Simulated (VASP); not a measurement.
# HfO2 (Fm-3m) in VASP: single point with r2SCAN+rVV10

Aim: the single point of HfO2 with r2SCAN+rVV10.

Program: VASP 6.6.1. These are calculated values, not measurements. Logs are shortened: lines on timing, memory, paths and dates and some standing lists are left out, and cuts for length are marked.

**1. The cell of the first run**

It takes space group Fm-3m (No. 225, cubic). The conventional cell has a = 5.047 Å, b = 5.047 Å, c = 5.047 Å, α = 90.00°, β = 90.00°, γ = 90.00°. Hf (site symmetry m-3m) has 8 O at 2.19 Å within 2.9 Å. Within 2.9 Å of O (site symmetry -43m) lie 4 Hf at 2.19 Å and 6 O at 2.52 Å.

**2. Single point, r2SCAN+rVV10**

The input, POSCAR:

```
HfO2
1.0
    0.0000000000      2.5237004754      2.5237004754
    2.5237004754      0.0000000000      2.5237004754
    2.5237004754      2.5237004754      0.0000000000
Hf O
1 2
Direct
    0.0000000000      0.0000000000      0.0000000000
    0.2500000000      0.2500000000      0.2500000000
    0.7500000000      0.7500000000      0.7500000000
```

The input, INCAR.step1:

```
SYSTEM = HfO2
ALGO     = Normal         ! electronic algorithm
EDIFF    = 1E-5           ! SCF threshold, eV
ENCUT    = 660            ! plane-wave cutoff, eV
GGA      = PE             ! functional
GGA_COMPAT= .False.      
ISMEAR   = 0              ! smearing method
LASPH    = .True.         ! aspherical terms in the spheres
LCHARG   = .False.        ! write CHGCAR
LREAL    = .False.        ! projectors in reciprocal space
LWAVE    = .True.         ! write WAVECAR
NBANDS   = 18             ! bands
NELM     = 120            ! most SCF steps
PREC     = Accurate       ! precision mode
SIGMA    = 0.02           ! smearing width, eV
```

The input, INCAR.step2:

```
SYSTEM = HfO2
ALGO     = Normal         ! electronic algorithm
BPARAM   = 11.95        
CPARAM   = 0.0093       
EDIFF    = 1E-6           ! SCF threshold, eV
ENCUT    = 660            ! plane-wave cutoff, eV
GGA_COMPAT= .False.      
ISIF     = 2              ! what is computed and relaxed
ISMEAR   = 0              ! smearing method
ISTART   = 1            
IVDW_NL  = 2            
LASPH    = .True.         ! aspherical terms in the spheres
LCHARG   = .True.         ! write CHGCAR
LELF     = .True.         ! ELF
LMIXTAU  = .True.       
LREAL    = .False.        ! projectors in reciprocal space
LUSE_VDW = .True.       
LVHAR    = .True.       
LWAVE    = .False.        ! write WAVECAR
METAGGA  = R2SCAN         ! meta-GGA
NBANDS   = 18             ! bands
NELM     = 120            ! most SCF steps
PREC     = Accurate       ! precision mode
SIGMA    = 0.02           ! smearing width, eV
```

The input, KPOINTS:

```
k-points
0
Gamma
  8 8 8
  0 0 0
```

Potentials or basis: VASP PAW PBE potentials, release 64 (Hf_pv, O).

On the command line:

```
$ cat potpaw_PBE.64/Hf_pv/POTCAR potpaw_PBE.64/O/POTCAR > POTCAR
$ cp INCAR.step1 INCAR
$ mpirun -np 1 vasp_std > vasp.out
$ cp INCAR.step2 INCAR
$ mpirun -np 1 vasp_std > vasp.out
```

OUTCAR:

```text
SYSTEM = HfO2
   BPARAM = 11.95
   EDIFF = 1E-6
   ENCUT = 660
   ISIF = 2
   ISMEAR = 0
   ISTART = 1
   IVDW_NL = 2
   LASPH = .True.
   LREAL = .False.
   METAGGA = R2SCAN
   NELM = 120
   PREC = Accurate

 ion  position               nearest neighbor table
   1  0.000  0.000  0.000-   3 2.19   3 2.19   3 2.19   2 2.19   3 2.19   2 2.19   2 2.19   2 2.19

   2  0.250  0.250  0.250-   1 2.19   1 2.19   1 2.19   1 2.19
   3  0.750  0.750  0.750-   1 2.19   1 2.19   1 2.19   1 2.19

  LATTYP: Found a face centered cubic cell.
 ALAT       =     5.0474009508

  Lattice vectors:

 A1 = (   0.0000000000,   2.5237004754,   2.5237004754)
 A2 = (   2.5237004754,   0.0000000000,   2.5237004754)
 A3 = (   2.5237004754,   2.5237004754,   0.0000000000)

Analysis of symmetry for initial positions (statically):
=====================================================================
 Subroutine PRICEL returns:
 Original cell was already a primitive cell.

 Routine SETGRP: Setting up the symmetry group for a
 face centered cubic supercell.

 Subroutine GETGRP returns: Found 48 space group operations
 (whereof 48 operations were pure point group operations)
 out of a pool of 48 trial point group operations.

The static configuration has the point symmetry O_h .

Analysis of symmetry for dynamics (positions and initial velocities):
=====================================================================
 Subroutine PRICEL returns:
 Original cell was already a primitive cell.

 Routine SETGRP: Setting up the symmetry group for a
 face centered cubic supercell.

 Subroutine GETGRP returns: Found 48 space group operations
 (whereof 48 operations were pure point group operations)
 out of a pool of 48 trial point group operations.

The dynamic configuration has the point symmetry O_h .

 Subroutine INISYM returns: Found 48 space group operations
 (whereof 48 operations are pure point group operations),
 and found     1 'primitive' translations

----------------------------------------------------------------------------------------

                                     Primitive cell

  volume of cell :      32.1472

  direct lattice vectors                    reciprocal lattice vectors
     0.000000000  2.523700475  2.523700475    -0.198121768  0.198121768  0.198121768
     2.523700475  0.000000000  2.523700475     0.198121768 -0.198121768  0.198121768
     2.523700475  2.523700475  0.000000000     0.198121768  0.198121768 -0.198121768

  length of vectors
     3.569051440  3.569051440  3.569051440     0.343156968  0.343156968  0.343156968

  position of ions in fractional coordinates (direct lattice)
     0.000000000  0.000000000  0.000000000
     0.250000000  0.250000000  0.250000000
     0.750000000  0.750000000  0.750000000

  ion indices of the primitive-cell ions
   primitive index   ion index
                 1           1
                 2           2
                 3           3

----------------------------------------------------------------------------------------

 KPOINTS: k-points

Automatic generation of k-mesh.
 Grid dimensions read from file:
 generate k-points for:    8    8    8

 Generating k-lattice:

  Cartesian coordinates                     Fractional coordinates (reciprocal lattice)
    -0.024765221  0.024765221  0.024765221     0.125000000  0.000000000  0.000000000
     0.024765221 -0.024765221  0.024765221     0.000000000  0.125000000  0.000000000
     0.024765221  0.024765221 -0.024765221     0.000000000  0.000000000  0.125000000

  Length of vectors
     0.042894621  0.042894621  0.042894621

  Shift w.r.t. Gamma in fractional coordinates (k-lattice)
     0.000000000  0.000000000  0.000000000

 Subroutine IBZKPT returns following result:
 ===========================================

 Found     29 irreducible k-points:

 Following reciprocal coordinates:
            Coordinates               Weight
  0.000000  0.000000  0.000000      1.000000
  0.125000  0.000000  0.000000      8.000000
  0.250000  0.000000  0.000000      8.000000
  0.375000  0.000000  0.000000      8.000000
  0.500000  0.000000  0.000000      4.000000
  0.125000  0.125000  0.000000      6.000000
[... 16 lines left out ...]
  0.500000  0.250000  0.125000     48.000000
 -0.375000  0.250000  0.125000     24.000000
 [... further k-points ...]
   k-points           NKPTS =     29   k-points in BZ     NKDIM =     29   number of bands    NBANDS=     18
   number of dos      NEDOS =    301   number of ions     NIONS =      3
   total plane-waves  NPLWV =  27000
   dimension x,y,z NGX =    30 NGY =   30 NGZ =   30
   dimension x,y,z NGXF=    60 NGYF=   60 NGZF=   60
   ions per type =               1   2
   NGX,Y,Z   is equivalent  to a cutoff of  13.97, 13.97, 13.97 a.u.
   NGXF,Y,Z  is equivalent  to a cutoff of  27.95, 27.95, 27.95 a.u.
 SYSTEM =  HfO2
   PREC   = accura    normal or accurate (medium, high low for compatibility)
   ISTART =      1    job   : 0-new  1-cont  2-samecut
   ICHARG =      0    charge: 1-file 2-atom 10-const
   ISPIN  =      1    spin polarized calculation?
   LNONCOLLINEAR =      F non collinear calculations
   LSORBIT =      F    spin-orbit coupling
   LASPH  =      T    aspherical Exc in radial PAW
   ENCUT  =  660.0 eV  48.51 Ry    6.96 a.u.   7.48  7.48  7.48*2*pi/ulx,y,z
   NELM   =    120;   NELMIN=  2; NELMDL=  0     # of ELM steps
   EDIFF  = 0.1E-05   stopping-criterion for ELM
   LREAL  =      F    real-space projection
   EDIFFG = 0.1E-04   stopping-criterion for IOM
   NSW    =      0    number of steps for IOM
   IBRION =     -1    ionic relax: 0-MD 1-quasi-New 2-CG
   NFREE  =      0    steps in history (QN), initial steepest desc. (CG)
   ISIF   =      2    stress and relaxation
   ISYM   =      2    0-nonsym 1-usesym 2-fastsym
   POTIM  = 0.5000    time-step for ionic-motion
   TEBEG  =    0.0;   TEEND  =   0.0 temperature during run
   PSTRESS=    0.0 pullay stress
   NELECT =      22.0000    total number of electrons
   NUPDOWN=      -1.0000    fix difference up-down
   EMIN   =  10.00;   EMAX   =-10.00  energy-range for DOS
   EFERMI =   0.00;   METHOD = LEGACY
   ISMEAR =     0;   SIGMA  =   0.02  broadening in eV -4-tet -1-fermi 0-gaus
   EFERMI_NEDOS =   21; number of points for ismear=-14 and -15
   IALGO  =     38    algorithm
   IMIX   =      4    mixing-type and parameters
     AMIX     =   0.40;   BMIX     =  1.00
     AMIX_MAG =   1.60;   BMIX_MAG =  1.00
  volume/ion in A,a.u.               =      10.72        72.31
  Fermi-wavevector in a.u.,A,eV,Ry     =   1.442673  2.726257 28.317881  2.081306
  Thomas-Fermi vector in A             =   2.561167
   LORBIT       =      0    0 simple, 1 ext, 2 COOP (PROOUT), +10 PAW based schemes
   METAGGA = R2SCAN    functional components
   LHFCALC =     F    Hartree Fock is set to
   AEXX    =    0.0000 exact exchange contribution
   IVDW_NL    =     2    kernel type
   BPARAM     =11.9500
   IVDW    =     0    specifies the selected vdW correction
   LEPSILON=     F    determine dielectric tensor
   LRPA    =     F    only Hartree local field effects (RPA)
 non-spin polarized calculation
 Gauss-broadening in eV      SIGMA  =   0.02
  energy-cutoff  :      660.00
  volume of cell :       32.15
 maximum number of plane-waves:      1254
 NGX is ok and might be reduce to    30
   NGX = 15   NGY = 15   NGZ = 15

 number of electron      21.9999999 magnetization

 Free energy of the ion-electron system (eV)
  ---------------------------------------------------
  ext. energy  EPLUGINS =         0.00000000
  ---------------------------------------------------
  free energy    TOTEN  =       -68.08231137 eV

  energy without entropy =      -68.08231137  energy(sigma->0) =      -68.08231137

 E-fermi :   4.2158     XC(G=0): -12.7128

 val. band max:        4.0091369349   @ k =   0.5000   0.5000   0.0000
 cond. band min:       8.3102138942   @ k =   0.5000   0.5000   0.0000
 fundamental gap:      4.3010769593
 Fermi energy:         4.2157978857

 k-point     1 :       0.0000    0.0000    0.0000
  band No.  band energies     occupation
      1     -26.5540      2.00000
      2     -26.5540      2.00000
      3     -26.5540      2.00000
      4     -15.8080      2.00000
      5     -12.7321      2.00000
      6      -1.5221      2.00000
[... 10 lines left out ...]
     17      15.1955      0.00000
     18      16.7950      0.00000

 k-point     2 :       0.1250    0.0000    0.0000
  band No.  band energies     occupation
      1     -26.6285      2.00000
      2     -26.5617      2.00000
      3     -26.5617      2.00000
      4     -15.5920      2.00000
      5     -12.9044      2.00000
      6      -1.3665      2.00000
[... 10 lines left out ...]
     17      14.9096      0.00000
     18      16.7937      0.00000

 k-point     3 :       0.2500    0.0000    0.0000
  band No.  band energies     occupation
      1     -26.8005      2.00000
      2     -26.5804      2.00000
      3     -26.5804      2.00000
      4     -15.0856      2.00000
      5     -13.2507      2.00000
      6      -0.9799      2.00000
[... 10 lines left out ...]
     17      14.4092      0.00000
     18      16.7873      0.00000

 k-point     4 :       0.3750    0.0000    0.0000
  band No.  band energies     occupation
      1     -26.9628      2.00000
      2     -26.5989      2.00000
      3     -26.5989      2.00000
      4     -14.6665      2.00000
      5     -13.4372      2.00000
      6      -0.5898      2.00000
[... 375 lines left out ...]
      4     -14.6495      2.00000
      5     -13.5141      2.00000
      6      -0.9897      2.00000
[... 10 lines left out ...]
     17      14.6296      0.00000
     18      16.7895      0.00000

 k-point    23 :       0.5000    0.2500    0.1250
  band No.  band energies     occupation
      1     -26.9323      2.00000
      2     -26.7190      2.00000
      3     -26.6252      2.00000
      4     -14.2674      2.00000
      5     -13.6608      2.00000
      6      -0.9849      2.00000
[... 10 lines left out ...]
     17      15.4719      0.00000
     18      16.7867      0.00000

 k-point    24 :      -0.3750    0.2500    0.1250
  band No.  band energies     occupation
      1     -26.9625      2.00000
      2     -26.7441      2.00000
      3     -26.6355      2.00000
      4     -14.1938      2.00000
      5     -13.6208      2.00000
      6      -0.9875      2.00000
[... 10 lines left out ...]
     17      15.5814      0.00000
     18      16.7852      0.00000

 [... further k-points ...]

------------------------ aborting loop because EDIFF is reached ----------------------------------------

  FORCE on cell =-STRESS in cart. coord.  units (eV):
  Direction    XX          YY          ZZ          XY          YZ          ZX
  --------------------------------------------------------------------------------------
  -------------------------------------------------------------------------------------
  Total       -0.7995080     -0.7995080     -0.7995080      0.0000000      0.0000000      0.0000000
  in kB      -39.8464788    -39.8464788    -39.8464788      0.0000000      0.0000000      0.0000000
  external PRESSURE =     -39.8464788 kB  Pullay stress =       0.0000000 kB

 VOLUME and BASIS-vectors are now :
 -----------------------------------------------------------------------------
  energy-cutoff  :      660.00
  volume of cell :       32.15
      direct lattice vectors                 reciprocal lattice vectors
     0.000000000  2.523700475  2.523700475    -0.198121768  0.198121768  0.198121768
     2.523700475  0.000000000  2.523700475     0.198121768 -0.198121768  0.198121768
     2.523700475  2.523700475  0.000000000     0.198121768  0.198121768 -0.198121768

 POSITION                                       TOTAL-FORCE (eV/Angst)
 -----------------------------------------------------------------------------------
      0.00000      0.00000      0.00000        -0.000000      0.000000     -0.000000
      1.26185      1.26185      1.26185        -0.000000      0.000000      0.000000
      3.78555      3.78555      3.78555         0.000000     -0.000000      0.000000
 -----------------------------------------------------------------------------------
    total drift:                                0.000000     -0.000000      0.000000

  FREE ENERGIE OF THE ION-ELECTRON SYSTEM (eV)
  ---------------------------------------------------
  free  energy   TOTEN  =       -68.0823113669 eV

  energy  without entropy=      -68.0823113669  energy(sigma->0) =      -68.08231137
```

It took 2.2 min on 1 thread of Intel Xeon 8481C, shared host; peak memory 0.29 GiB.

Results:

* Free energy: -68.0823 eV
* Pressure: -4.0 GPa
* Band gap on the k mesh: 4.30 eV

Caveat: the cell stands under tension; the PAW data sets were made with another functional, which shifts forces and pressure a little; spin-orbit coupling is left out, which moves the levels of the heavy elements. A k mesh can miss the band edges.
